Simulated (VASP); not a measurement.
# Hg3Pt (P1) in VASP: further runs

The runs below take Hg3Pt through single point, with LDA.

Everything below comes from runs of VASP 6.6.1. Logs are shortened: lines on timing, memory, paths and dates and some standing lists are left out, and cuts for length are marked.

**1. The cell of the first run**

The typed cell holds 4 atoms: a = 4.344 Å, b = 4.344 Å, c = 4.344 Å, α = 90.00°, β = 90.00°, γ = 90.00°.

**2. Single point, LDA**

Input file INCAR:

```
SYSTEM = Hg3Pt
  PREC = Accurate
  ENCUT = 500
  EDIFF = 1E-6
  ISMEAR = 1
  SIGMA = 0.1
  LREAL = .False.
  LASPH = .True.
  NELM = 120
  ALGO = Normal
  ISIF = 2
  LWAVE = .False.
  LCHARG = .True.
  LELF = .True.
  LVHAR = .True.
  NBANDS = 31
  GGA_COMPAT = .False.
```

Input file KPOINTS:

```
regular mesh
0
Gamma
  3 3 3
  0 0 0
```

Input file POSCAR:

```
Hg3Pt
1.0
    4.3442210000      0.0000000000      0.0000000000
    0.0000000000      4.3442210000      0.0000000000
    0.0000000000      0.0000000000      4.3442210000
Hg Pt
3 1
Direct
    0.0011408623      0.5024840106      0.4970081692
    0.4973833413     -0.0011850307      0.4990996130
    0.5024139709      0.4984188532      0.0046891800
   -0.0009646629      0.0002901336     -0.0008194636
```

Potentials or basis: VASP PAW LDA potentials, release 64 (Hg, Pt).

The run is started by

```console
> cat potpaw_LDA.64/Hg/POTCAR potpaw_LDA.64/Pt/POTCAR > POTCAR
> mpirun -np 1 vasp_std > vasp.out
```

OUTCAR:

```text
SYSTEM = Hg3Pt
   PREC = Accurate
   ENCUT = 500
   EDIFF = 1E-6
   ISMEAR = 1
   LREAL = .False.
   LASPH = .True.
   NELM = 120
   ISIF = 2

 ion  position               nearest neighbor table
   1  0.001  0.502  0.497-   3 3.04   2 3.05   3 3.05   4 3.06   2 3.07   4 3.07   4 3.07   2 3.07
                             4 3.09   3 3.09   2 3.09   3 3.10
   2  0.497  0.999  0.499-   1 3.05   3 3.05   3 3.06   4 3.07   4 3.07   1 3.07   1 3.07   4 3.08
                             4 3.08   3 3.09   3 3.09   1 3.09
   3  0.502  0.498  0.005-   1 3.04   1 3.05   2 3.05   4 3.06   2 3.06   4 3.07   4 3.08   2 3.09
                             4 3.09   2 3.09   1 3.09   1 3.10
   4  0.999  0.000  0.999-   3 3.06   1 3.06   2 3.07   2 3.07   3 3.07   1 3.07   1 3.07   3 3.08
                             2 3.08   2 3.08   1 3.09   3 3.09

  LATTYP: Found a simple cubic cell.
 ALAT       =     4.3442210000

  Lattice vectors:

 A1 = (   4.3442210000,   0.0000000000,   0.0000000000)
 A2 = (   0.0000000000,   4.3442210000,   0.0000000000)
 A3 = (   0.0000000000,   0.0000000000,   4.3442210000)

Analysis of symmetry for initial positions (statically):
=====================================================================
 Subroutine PRICEL returns:
 Original cell was already a primitive cell.

 Routine SETGRP: Setting up the symmetry group for a
 simple cubic supercell.

 Subroutine GETGRP returns: Found  1 space group operations
 (whereof  1 operations were pure point group operations)
 out of a pool of 48 trial point group operations.

The static configuration has the point symmetry C_1 .

Analysis of symmetry for dynamics (positions and initial velocities):
=====================================================================
 Subroutine PRICEL returns:
 Original cell was already a primitive cell.

 Routine SETGRP: Setting up the symmetry group for a
 simple cubic supercell.

 Subroutine GETGRP returns: Found  1 space group operations
 (whereof  1 operations were pure point group operations)
 out of a pool of 48 trial point group operations.

The dynamic configuration has the point symmetry C_1 .

 Subroutine INISYM returns: Found  1 space group operations
 (whereof  1 operations are pure point group operations),
 and found     1 'primitive' translations

----------------------------------------------------------------------------------------

                                     Primitive cell

  volume of cell :      81.9853

  direct lattice vectors                    reciprocal lattice vectors
     4.344221000  0.000000000  0.000000000     0.230190867  0.000000000  0.000000000
     0.000000000  4.344221000  0.000000000     0.000000000  0.230190867  0.000000000
     0.000000000  0.000000000  4.344221000     0.000000000  0.000000000  0.230190867

  length of vectors
     4.344221000  4.344221000  4.344221000     0.230190867  0.230190867  0.230190867

  position of ions in fractional coordinates (direct lattice)
     0.001140862  0.502484011  0.497008169
     0.497383341  0.998814969  0.499099613
     0.502413971  0.498418853  0.004689180
     0.999035337  0.000290134  0.999180536

  ion indices of the primitive-cell ions
   primitive index   ion index
                 1           1
                 2           2
                 3           3
                 4           4

----------------------------------------------------------------------------------------

 KPOINTS: regular mesh

Automatic generation of k-mesh.
 Grid dimensions read from file:
 generate k-points for:    3    3    3

 Generating k-lattice:

  Cartesian coordinates                     Fractional coordinates (reciprocal lattice)
     0.076730289  0.000000000  0.000000000     0.333333333  0.000000000  0.000000000
     0.000000000  0.076730289  0.000000000     0.000000000  0.333333333  0.000000000
     0.000000000  0.000000000  0.076730289     0.000000000  0.000000000  0.333333333

  Length of vectors
     0.076730289  0.076730289  0.076730289

  Shift w.r.t. Gamma in fractional coordinates (k-lattice)
     0.000000000  0.000000000  0.000000000

 Subroutine IBZKPT returns following result:
 ===========================================

 Found     14 irreducible k-points:

 Following reciprocal coordinates:
            Coordinates               Weight
  0.000000  0.000000  0.000000      1.000000
  0.333333  0.000000  0.000000      2.000000
  0.000000  0.333333  0.000000      2.000000
  0.000000  0.000000  0.333333      2.000000
  0.333333  0.333333  0.000000      2.000000
  0.000000  0.333333  0.333333      2.000000
  0.333333  0.000000  0.333333      2.000000
 -0.333333  0.333333  0.000000      2.000000
 -0.333333  0.000000  0.333333      2.000000
  0.000000 -0.333333  0.333333      2.000000
  0.333333  0.333333  0.333333      2.000000
 -0.333333  0.333333  0.333333      2.000000
 -0.333333 -0.333333  0.333333      2.000000
  0.333333 -0.333333  0.333333      2.000000
   k-points           NKPTS =     14   k-points in BZ     NKDIM =     14   number of bands    NBANDS=     31
   number of dos      NEDOS =    301   number of ions     NIONS =      4
   total plane-waves  NPLWV =  32768
   dimension x,y,z NGX =    32 NGY =   32 NGZ =   32
   dimension x,y,z NGXF=    64 NGYF=   64 NGZF=   64
   ions per type =               3   1
   NGX,Y,Z   is equivalent  to a cutoff of  12.25, 12.25, 12.25 a.u.
   NGXF,Y,Z  is equivalent  to a cutoff of  24.49, 24.49, 24.49 a.u.
 SYSTEM =  Hg3Pt
   PREC   = accura    normal or accurate (medium, high low for compatibility)
   ISTART =      0    job   : 0-new  1-cont  2-samecut
   ICHARG =      2    charge: 1-file 2-atom 10-const
   ISPIN  =      1    spin polarized calculation?
   LNONCOLLINEAR =      F non collinear calculations
   LSORBIT =      F    spin-orbit coupling
   LASPH  =      T    aspherical Exc in radial PAW
   ENCUT  =  500.0 eV  36.75 Ry    6.06 a.u.   7.92  7.92  7.92*2*pi/ulx,y,z
   NELM   =    120;   NELMIN=  2; NELMDL= -5     # of ELM steps
   EDIFF  = 0.1E-05   stopping-criterion for ELM
   LREAL  =      F    real-space projection
   EDIFFG = 0.1E-04   stopping-criterion for IOM
   NSW    =      0    number of steps for IOM
   IBRION =     -1    ionic relax: 0-MD 1-quasi-New 2-CG
   NFREE  =      0    steps in history (QN), initial steepest desc. (CG)
   ISIF   =      2    stress and relaxation
   ISYM   =      2    0-nonsym 1-usesym 2-fastsym
   POTIM  = 0.5000    time-step for ionic-motion
   TEBEG  =    0.0;   TEEND  =   0.0 temperature during run
   PSTRESS=    0.0 pullay stress
   NELECT =      46.0000    total number of electrons
   NUPDOWN=      -1.0000    fix difference up-down
   EMIN   =  10.00;   EMAX   =-10.00  energy-range for DOS
   EFERMI =   0.00;   METHOD = LEGACY
   ISMEAR =     1;   SIGMA  =   0.10  broadening in eV -4-tet -1-fermi 0-gaus
   EFERMI_NEDOS =   21; number of points for ismear=-14 and -15
   IALGO  =     38    algorithm
   IMIX   =      4    mixing-type and parameters
     AMIX     =   0.40;   BMIX     =  1.00
     AMIX_MAG =   1.60;   BMIX_MAG =  1.00
  volume/ion in A,a.u.               =      20.50       138.32
  Fermi-wavevector in a.u.,A,eV,Ry     =   1.350254  2.551610 24.805956  1.823186
  Thomas-Fermi vector in A             =   2.477774
   LORBIT       =      0    0 simple, 1 ext, 2 COOP (PROOUT), +10 PAW based schemes
   GGA     = CA    functional components
   LHFCALC =     F    Hartree Fock is set to
   AEXX    =    0.0000 exact exchange contribution
   IVDW    =     0    specifies the selected vdW correction
   LEPSILON=     F    determine dielectric tensor
   LRPA    =     F    only Hartree local field effects (RPA)
 non-spin polarized calculation
 Methfessel and Paxton  Order N= 1 SIGMA  =   0.10
  energy-cutoff  :      500.00
  volume of cell :       81.99
 maximum number of plane-waves:      2103
   NGX = 15   NGY = 15   NGZ = 15

 number of electron      45.9999994 magnetization

 Free energy of the ion-electron system (eV)
  ---------------------------------------------------
  ext. energy  EPLUGINS =         0.00000000
  ---------------------------------------------------
  free energy    TOTEN  =        -9.86333696 eV

  energy without entropy =       -9.86611729  energy(sigma->0) =       -9.86426374

 E-fermi :   4.0397     XC(G=0): -11.9599

 val. band max:        3.9604088751   @ k =  -0.3333  -0.3333   0.3333
 cond. band min:       4.3096792368   @ k =   0.0000   0.0000   0.0000
 fundamental gap:      0.3492703617
 Fermi energy:         4.0396643741

 k-point     1 :       0.0000    0.0000    0.0000
  band No.  band energies     occupation
      1      -5.3949      2.00000
      2      -4.1941      2.00000
      3      -3.9348      2.00000
      4      -3.9345      2.00000
      5      -3.9339      2.00000
      6      -3.6753      2.00000
[... 23 lines left out ...]
     30      11.9922      0.00000
     31      12.7627      0.00000

 k-point     2 :       0.3333    0.0000    0.0000
  band No.  band energies     occupation
      1      -4.4659      2.00000
      2      -3.7772      2.00000
      3      -3.7370      2.00000
      4      -3.4965      2.00000
      5      -3.4958      2.00000
      6      -3.4476      2.00000
[... 23 lines left out ...]
     30      11.5916      0.00000
     31      12.9470      0.00000

 k-point     3 :       0.0000    0.3333    0.0000
  band No.  band energies     occupation
      1      -4.4662      2.00000
      2      -3.7776      2.00000
      3      -3.7371      2.00000
      4      -3.4964      2.00000
      5      -3.4957      2.00000
      6      -3.4478      2.00000
[... 23 lines left out ...]
     30      11.5914      0.00000
     31      12.9468      0.00000

 k-point     4 :       0.0000    0.0000    0.3333
  band No.  band energies     occupation
      1      -4.4670      2.00000
      2      -3.7775      2.00000
      3      -3.7373      2.00000
      4      -3.4970      2.00000
      5      -3.4960      2.00000
      6      -3.4480      2.00000
[... 295 lines left out ...]
     30      14.7128      0.00000
     31      15.5324      0.00000

 k-point    13 :      -0.3333   -0.3333    0.3333
  band No.  band energies     occupation
      1      -4.0979      2.00000
      2      -3.6981      2.00000
      3      -3.6783      2.00000
      4      -3.6741      2.00000
      5      -3.0559      2.00000
      6      -3.0544      2.00000
[... 23 lines left out ...]
     30      14.7281      0.00000
     31      15.5317      0.00000

 k-point    14 :       0.3333   -0.3333    0.3333
  band No.  band energies     occupation
      1      -4.0982      2.00000
      2      -3.6982      2.00000
      3      -3.6771      2.00000
      4      -3.6754      2.00000
      5      -3.0548      2.00000
      6      -3.0544      2.00000
[... 23 lines left out ...]
     30      14.7189      0.00000
     31      15.5312      0.00000

------------------------ aborting loop because EDIFF is reached ----------------------------------------

  FORCE on cell =-STRESS in cart. coord.  units (eV):
  Direction    XX          YY          ZZ          XY          YZ          ZX
  --------------------------------------------------------------------------------------
  -------------------------------------------------------------------------------------
  Total       -4.8615893     -4.8648285     -4.8663275      0.0021128     -0.0004239      0.0016836
  in kB      -95.0064551    -95.0697565    -95.0990512      0.0412897     -0.0082849      0.0329019
  external PRESSURE =     -95.0584209 kB  Pullay stress =       0.0000000 kB

 VOLUME and BASIS-vectors are now :
 -----------------------------------------------------------------------------
  energy-cutoff  :      500.00
  volume of cell :       81.99
      direct lattice vectors                 reciprocal lattice vectors
     4.344221000  0.000000000  0.000000000     0.230190867  0.000000000  0.000000000
     0.000000000  4.344221000  0.000000000     0.000000000  0.230190867  0.000000000
     0.000000000  0.000000000  4.344221000     0.000000000  0.000000000  0.230190867

 POSITION                                       TOTAL-FORCE (eV/Angst)
 -----------------------------------------------------------------------------------
      0.00496      2.18290      2.15911        -0.010688     -0.015088      0.054571
      2.16074      4.33907      2.16820         0.012222      0.019887      0.052570
      2.18260      2.16524      0.02037         0.007499     -0.011359     -0.082578
      4.34003      0.00126      4.34066        -0.009033      0.006560     -0.024562
 -----------------------------------------------------------------------------------
    total drift:                                0.000062     -0.000045     -0.000014

  FREE ENERGIE OF THE ION-ELECTRON SYSTEM (eV)
  ---------------------------------------------------
  free  energy   TOTEN  =        -9.8633369603 eV

  energy  without entropy=       -9.8661172938  energy(sigma->0) =       -9.86426374
```

Wall time 18 s (1 thread of Intel Xeon (Emerald Rapids), shared host); peak memory 0.17 GiB.

What came out:

```yaml
Free_energy: -9.8633 eV
Pressure: -9.5 GPa
Largest_force: 0.084 eV/Å
Band_gap_on_the_k_mesh: zero (bands 23 and 24 overlap by 1.67 eV)
```

Forces in eV/Å, atoms in the order of the input:
```
Hg  -0.011 -0.015  0.055
Hg   0.012  0.020  0.053
Hg   0.007 -0.011 -0.083
Pt  -0.009  0.007 -0.025
```

Levels at points of the mesh, in eV from the Fermi level:
| k point | band 21 | band 22 | band 23 | band 24 | band 25 | band 26 |
| --- | --- | --- | --- | --- | --- | --- |
| (0.00, 0.00, 0.00) | -0.94 | 0.27 | 0.27 | 0.27 | 2.50 | 2.50 |

Caveat: the k points lie up to 0.48 Å⁻¹ apart, too coarse for converged energies and pressures of a metal; spin-orbit coupling is left out, which moves the levels of the heavy elements.

(Part 1 of 3 ends here.)

The gap in the log of VASP goes by the Fermi energy; the results here count the filled bands.